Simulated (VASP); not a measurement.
# Ga (Pm-3m) in VASP: a series of runs

The runs below take Ga through electric field gradients, with PBE.

Everything below comes from runs of VASP 6.6.1. Logs are shortened: lines on timing, memory, paths and dates and some standing lists are left out, and cuts for length are marked.

## 1. The cell of the first run

Symmetry: Pm-3m, No. 221, cubic system. The conventional cell has a = 2.718 Å, b = 2.718 Å, c = 2.718 Å, α = 90.00°, β = 90.00°, γ = 90.00°. Within 3.6 Å of Ga (site symmetry m-3m) lie 6 Ga at 2.72 Å.

This isn't the form of Ga at room conditions, which is orthorhombic.

## 2. Electric field gradients, PBE

Contents of INCAR:

```
  ALGO = Normal
  EDIFF = 1E-8
  ENCUT = 400
  GGA = PE
  GGA_COMPAT = F
  ISIF = 2
  ISMEAR = -1
  LASPH = T
  LCHARG = F
  LEFG = T
  LREAL = F
  LWAVE = F
  NBANDS = 12
  NELM = 120
  PREC = Accurate
  SIGMA = 0.08
```

Contents of KPOINTS:

```
k-points
0
Gamma
  16 16 16
```

Contents of POSCAR:

```
Ga
1.0
    2.7175498444      0.0000000000      0.0000000000
    0.0000000000      2.7175498444      0.0000000000
    0.0000000000      0.0000000000      2.7175498444
Ga
1
Direct
    0.0000000000      0.0000000000      0.0000000000
```

Potentials or basis: VASP PAW PBE potentials, release 64 (Ga_d).

On the command line:

```console
$ cat potpaw_PBE.64/Ga_d/POTCAR > POTCAR
$ mpirun -np 1 vasp_std > vasp.out
```

OUTCAR:

```text
EDIFF = 1E-8
   ENCUT = 400
   GGA = PE
   ISIF = 2
   ISMEAR = -1
   LASPH = T
   LREAL = F
   NELM = 120
   PREC = Accurate

 ion  position               nearest neighbor table
   1  0.000  0.000  0.000-

  LATTYP: Found a simple cubic cell.
 ALAT       =     2.7175498444

  Lattice vectors:

 A1 = (   2.7175498444,   0.0000000000,   0.0000000000)
 A2 = (   0.0000000000,   2.7175498444,   0.0000000000)
 A3 = (   0.0000000000,   0.0000000000,   2.7175498444)

Analysis of symmetry for initial positions (statically):
=====================================================================
 Subroutine PRICEL returns:
 Original cell was already a primitive cell.

 Routine SETGRP: Setting up the symmetry group for a
 simple cubic supercell.

 Subroutine GETGRP returns: Found 48 space group operations
 (whereof 48 operations were pure point group operations)
 out of a pool of 48 trial point group operations.

The static configuration has the point symmetry O_h .

Analysis of symmetry for dynamics (positions and initial velocities):
=====================================================================
 Subroutine PRICEL returns:
 Original cell was already a primitive cell.

 Routine SETGRP: Setting up the symmetry group for a
 simple cubic supercell.

 Subroutine GETGRP returns: Found 48 space group operations
 (whereof 48 operations were pure point group operations)
 out of a pool of 48 trial point group operations.

The dynamic configuration has the point symmetry O_h .

 Subroutine INISYM returns: Found 48 space group operations
 (whereof 48 operations are pure point group operations),
 and found     1 'primitive' translations

----------------------------------------------------------------------------------------

                                     Primitive cell

  volume of cell :      20.0693

  direct lattice vectors                    reciprocal lattice vectors
     2.717549844  0.000000000  0.000000000     0.367978531  0.000000000  0.000000000
     0.000000000  2.717549844  0.000000000     0.000000000  0.367978531  0.000000000
     0.000000000  0.000000000  2.717549844     0.000000000  0.000000000  0.367978531

  length of vectors
     2.717549844  2.717549844  2.717549844     0.367978531  0.367978531  0.367978531

  position of ions in fractional coordinates (direct lattice)
     0.000000000  0.000000000  0.000000000

  ion indices of the primitive-cell ions
   primitive index   ion index
                 1           1

----------------------------------------------------------------------------------------

 KPOINTS: k-points

Automatic generation of k-mesh.
 Grid dimensions read from file:
 generate k-points for:   16   16   16

 Generating k-lattice:

  Cartesian coordinates                     Fractional coordinates (reciprocal lattice)
     0.022998658  0.000000000  0.000000000     0.062500000  0.000000000  0.000000000
     0.000000000  0.022998658  0.000000000     0.000000000  0.062500000  0.000000000
     0.000000000  0.000000000  0.022998658     0.000000000  0.000000000  0.062500000

  Length of vectors
     0.022998658  0.022998658  0.022998658

  Shift w.r.t. Gamma in fractional coordinates (k-lattice)
     0.000000000  0.000000000  0.000000000

 Subroutine IBZKPT returns following result:
 ===========================================

 Found    165 irreducible k-points:

 Following reciprocal coordinates:
            Coordinates               Weight
  0.000000  0.000000  0.000000      1.000000
  0.062500  0.000000  0.000000      6.000000
  0.125000  0.000000  0.000000      6.000000
  0.187500  0.000000  0.000000      6.000000
  0.250000  0.000000  0.000000      6.000000
  0.312500  0.000000  0.000000      6.000000
[... 16 lines left out ...]
  0.437500  0.125000  0.000000     24.000000
  0.500000  0.125000  0.000000     12.000000
 [... further k-points ...]
   k-points           NKPTS =    165   k-points in BZ     NKDIM =    165   number of bands    NBANDS=     12
   number of dos      NEDOS =    301   number of ions     NIONS =      1
   total plane-waves  NPLWV =   5832
   dimension x,y,z NGX =    18 NGY =   18 NGZ =   18
   dimension x,y,z NGXF=    36 NGYF=   36 NGZF=   36
   ions per type =               1
   NGX,Y,Z   is equivalent  to a cutoff of  11.01, 11.01, 11.01 a.u.
   NGXF,Y,Z  is equivalent  to a cutoff of  22.02, 22.02, 22.02 a.u.
 SYSTEM =  unknown system
   PREC   = accura    normal or accurate (medium, high low for compatibility)
   ISTART =      0    job   : 0-new  1-cont  2-samecut
   ICHARG =      2    charge: 1-file 2-atom 10-const
   ISPIN  =      1    spin polarized calculation?
   LNONCOLLINEAR =      F non collinear calculations
   LSORBIT =      F    spin-orbit coupling
   LASPH  =      T    aspherical Exc in radial PAW
   ENCUT  =  400.0 eV  29.40 Ry    5.42 a.u.   4.43  4.43  4.43*2*pi/ulx,y,z
   NELM   =    120;   NELMIN=  2; NELMDL= -5     # of ELM steps
   EDIFF  = 0.1E-07   stopping-criterion for ELM
   LREAL  =      F    real-space projection
   EDIFFG = 0.1E-06   stopping-criterion for IOM
   NSW    =      0    number of steps for IOM
   IBRION =     -1    ionic relax: 0-MD 1-quasi-New 2-CG
   NFREE  =      0    steps in history (QN), initial steepest desc. (CG)
   ISIF   =      2    stress and relaxation
   ISYM   =      2    0-nonsym 1-usesym 2-fastsym
   POTIM  = 0.5000    time-step for ionic-motion
   TEBEG  =    0.0;   TEEND  =   0.0 temperature during run
   PSTRESS=    0.0 pullay stress
   NELECT =      13.0000    total number of electrons
   NUPDOWN=      -1.0000    fix difference up-down
   EMIN   =  10.00;   EMAX   =-10.00  energy-range for DOS
   EFERMI =   0.00;   METHOD = LEGACY
   ISMEAR =    -1;   SIGMA  =   0.08  broadening in eV -4-tet -1-fermi 0-gaus
   EFERMI_NEDOS =   21; number of points for ismear=-14 and -15
   IALGO  =     38    algorithm
   IMIX   =      4    mixing-type and parameters
     AMIX     =   0.40;   BMIX     =  1.00
     AMIX_MAG =   1.60;   BMIX_MAG =  1.00
  volume/ion in A,a.u.               =      20.07       135.43
  Fermi-wavevector in a.u.,A,eV,Ry     =   1.416484  2.676767 27.299107  2.006428
  Thomas-Fermi vector in A             =   2.537814
   LORBIT       =      0    0 simple, 1 ext, 2 COOP (PROOUT), +10 PAW based schemes
   GGA     = PE    functional components
   LHFCALC =     F    Hartree Fock is set to
   AEXX    =    0.0000 exact exchange contribution
   IVDW    =     0    specifies the selected vdW correction
   LEPSILON=     F    determine dielectric tensor
   LRPA    =     F    only Hartree local field effects (RPA)
 non-spin polarized calculation
  energy-cutoff  :      400.00
  volume of cell :       20.07
 maximum number of plane-waves:       384
 NGX is ok and might be reduce to    18
   NGX =  9   NGY =  9   NGZ =  9

 number of electron      12.9999976 magnetization

 Free energy of the ion-electron system (eV)
  ---------------------------------------------------
  ext. energy  EPLUGINS =         0.00000000
  ---------------------------------------------------
  free energy    TOTEN  =        -2.82792160 eV

  energy without entropy =       -2.81821794  energy(sigma->0) =       -2.82306977

 E-fermi :   4.7603     XC(G=0): -10.6314

 val. band max:        4.6818123538   @ k =   0.3750   0.2500   0.1875
 cond. band min:       4.7678790848   @ k =   0.3125   0.1250   0.0000
 fundamental gap:      0.0860667310
 Fermi energy:         4.7603137989

 k-point     1 :       0.0000    0.0000    0.0000
  band No.  band energies     occupation
      1     -10.3628      2.00000
      2     -10.3628      2.00000
      3      -9.8509      2.00000
      4      -9.8509      2.00000
      5      -9.8509      2.00000
      6      -5.8047      2.00000
      7      13.6940      0.00000
      8      13.6940      0.00000
      9      13.6940      0.00000
     10      16.6253      0.00000
     11      16.6253      0.00000
     12      19.0775      0.00000

 k-point     2 :       0.0625    0.0000    0.0000
  band No.  band energies     occupation
      1     -10.3613      2.00000
      2     -10.3496      2.00000
      3      -9.8563      2.00000
      4      -9.8563      2.00000
      5      -9.8504      2.00000
      6      -5.7256      2.00000
      7      12.4194      0.00000
      8      13.7764      0.00000
      9      13.7764      0.00000
     10      16.6927      0.00000
     11      17.5647      0.00000
     12      19.6056      0.00000
[... 316 lines left out ...]
 k-point    24 :       0.5000    0.1250    0.0000
  band No.  band energies     occupation
      1     -10.2877      2.00000
      2     -10.0289      2.00000
      3     -10.0070      2.00000
      4      -9.9881      2.00000
      5      -9.8584      2.00000
      6      -1.1593      2.00000
      7       0.9833      2.00000
      8      14.0692      0.00000
      9      17.4183      0.00000
     10      17.4513      0.00000
     11      21.9451      0.00000
     12      22.0086      0.00000

 [... further k-points ...]
[... 5 lines left out ...]
  --------------------------------------------------------------------------------------
  -------------------------------------------------------------------------------------
  Total       -0.0380676     -0.0380676     -0.0380676      0.0000000      0.0000000      0.0000000
  in kB       -3.0390165     -3.0390165     -3.0390165      0.0000000      0.0000000      0.0000000
  external PRESSURE =      -3.0390165 kB  Pullay stress =       0.0000000 kB

 VOLUME and BASIS-vectors are now :
 -----------------------------------------------------------------------------
  energy-cutoff  :      400.00
  volume of cell :       20.07
      direct lattice vectors                 reciprocal lattice vectors
     2.717549844  0.000000000  0.000000000     0.367978531  0.000000000  0.000000000
     0.000000000  2.717549844  0.000000000     0.000000000  0.367978531  0.000000000
     0.000000000  0.000000000  2.717549844     0.000000000  0.000000000  0.367978531

 POSITION                                       TOTAL-FORCE (eV/Angst)
 -----------------------------------------------------------------------------------
      0.00000      0.00000      0.00000         0.000000      0.000000      0.000000
 -----------------------------------------------------------------------------------
    total drift:                                0.000000      0.000000      0.000000

  FREE ENERGIE OF THE ION-ELECTRON SYSTEM (eV)
  ---------------------------------------------------
  free  energy   TOTEN  =        -2.8279215987 eV

  energy  without entropy=       -2.8182179358  energy(sigma->0) =       -2.82306977

 Electric field gradients (V/A^2)
---------------------------------------------------------------------
 ion       V_xx      V_yy      V_zz      V_xy      V_xz      V_yz
---------------------------------------------------------------------
   1      -0.000    -0.000     0.000    -0.000     0.000    -0.000
---------------------------------------------------------------------

 Electric field gradients after diagonalization (V/A^2)
 (convention: |V_zz| > |V_xx| > |V_yy|)
----------------------------------------------------------------------
 ion       V_xx      V_yy      V_zz     asymmetry (V_yy - V_xx)/ V_zz
----------------------------------------------------------------------
   1      -0.000    -0.000     0.000       0.227
----------------------------------------------------------------------

           NMR quadrupolar parameters

 Cq : quadrupolar parameter    Cq=e*Q*V_zz/h
 eta: asymmetry parameters     (V_yy - V_xx)/ V_zz
 Q  : nuclear electric quadrupole moment in mb (millibarn)
----------------------------------------------------------------------
 ion       Cq(MHz)       eta       Q (mb)
----------------------------------------------------------------------
   1       0.000       0.227       1.000
----------------------------------------------------------------------
```

Wall time 20 s (1 thread of Intel Xeon 8481C, shared host); peak memory 0.13 GiB.

What came out:

```
Free energy                             : -2.8279 eV
Pressure                                : -0.3 GPa
Band gap on the k mesh                  : zero (an odd number of electrons rules out a gap without spin polarisation)
Largest electric field gradient by atom : under 0.05 V/Å² on every atom
```

Levels at points of the mesh, in eV from the Fermi level:
```csv
k point,band 2,band 3,band 4,band 5,band 6,band 7,band 8,band 9,band 10,band 11
"(0.00, 0.00, 0.00)",-15.12,-14.61,-14.61,-14.61,-10.57,8.93,8.93,8.93,11.86,11.86
"(0.50, 0.00, 0.00)",-14.80,-14.75,-14.75,-14.60,-6.21,-4.10,12.35,12.35,15.57,16.41
"(0.50, 0.50, 0.00)",-14.93,-14.73,-14.73,-14.48,-1.67,-0.67,-0.67,4.21,15.85,20.44
"(0.50, 0.50, 0.50)",-14.95,-14.95,-14.47,-14.47,2.61,2.61,2.61,3.73,8.18,8.18
```

(Part 1 of 3 ends here.)

The gap in the log of VASP goes by the Fermi energy; the results here count the filled bands.